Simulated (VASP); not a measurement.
**AsSe2: single point with PBE**

The system is AsSe2.

```xyz
6
Lattice="0.0000 4.0285 4.0285 4.0285 0.0000 4.0285 4.0285 4.0285 0.0000" Properties=species:S:1:pos:R:3 pbc="T T T"
As    4.0285    4.0285    4.0285
As    6.0427    6.0427    6.0427
Se    3.0213    1.0071    3.0213
Se    3.0213    3.0213    1.0071
Se    1.0071    3.0213    3.0213
Se    1.0071    1.0071    1.0071
```

The cell was generated, and may not be a known phase.

| Property | Result |
| --- | --- |
| Program | VASP 6.6.1 |
| Task | single point |
| Functional | PBE |
| Potentials or basis | VASP PAW PBE potentials, release 64 (As, Se) |
| Cutoff | 500 eV |
| k mesh | 4 × 4 × 4 |
| Occupations | gaussian, width 0.1 eV |
| Spin | no spin polarisation |

```yaml
Pressure: 0.0 GPa
Band_gap_on_the_k_mesh: zero (bands 17 and 18 overlap by 1.27 eV)
```

Levels at points of the mesh, in eV from the Fermi level:
```
           k point  band 13  band 14  band 15  band 16  band 17  band 18  band 19  band 20  band 21  band 22
(0.00, 0.00, 0.00)    -2.25    -2.25    -2.25     1.01     1.01     1.01     1.38     1.38     1.38     3.71
(0.50, 0.00, 0.00)    -2.39    -2.39    -2.13    -1.17     0.21     0.21     0.82     1.44     1.63     1.63
(0.50, 0.50, 0.00)    -2.27    -2.27    -1.95    -1.95    -0.04    -0.04     0.46     0.46     0.58     0.58
```

Wall time 27 s on 1 thread of Intel Xeon 8481C, on a shared host, peak memory 0.24 GiB.
